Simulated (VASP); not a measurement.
A run of VASP 6.6.1 is set up as follows.

INCAR

```
ALGO = Fast
EDIFF = 1E-6
ENCUT = 520
ISIF = 2
ISMEAR = 0
LASPH = T
LCHARG = T
LELF = T
LREAL = F
LVHAR = T
LWAVE = F
NBANDS = 16
NELM = 80
PREC = Accurate
SIGMA = 0.15
```

The input KPOINTS:

```
k-points
0
Gamma
  18 18 8
```

POSCAR

```
Al2Zn
1.0
    2.6939886704      0.0000000000      0.0000000000
   -1.3469943352      2.3330626261      0.0000000000
    0.0000000000      0.0000000000      6.6388827748
Al Zn
2 1
Direct
    0.3333333333      0.6666666667      0.3282219152
    0.6666666667      0.3333333333      0.6717780848
    0.0000000000      0.0000000000      0.0000000000
```

Potentials or basis: VASP PAW LDA potentials, release 64 (Al, Zn).

The run is started by

```sh
$ cat potpaw_LDA.64/Al/POTCAR potpaw_LDA.64/Zn/POTCAR > POTCAR
$ mpirun -np 1 vasp_std > vasp.out
```

Task: Estimate the band gap on the k mesh.

Result: Zero (bands 9 and 10 overlap by 3.83 eV).

Task: Predict the pressure.

Result: 9.5 GPa.

Stress tensor (GPa, compression positive):
```
9.96 0.00 0.00
0.00 9.96 0.00
0.00 0.00 8.51
```

Caveat: the cell stands under pressure.

Timing: the LDA single point behind this (3 atoms in its input) needed 66 s of wall time on one MPI rank of AMD EPYC 9R45 (Zen 5). The host was shared, so the time is rough.
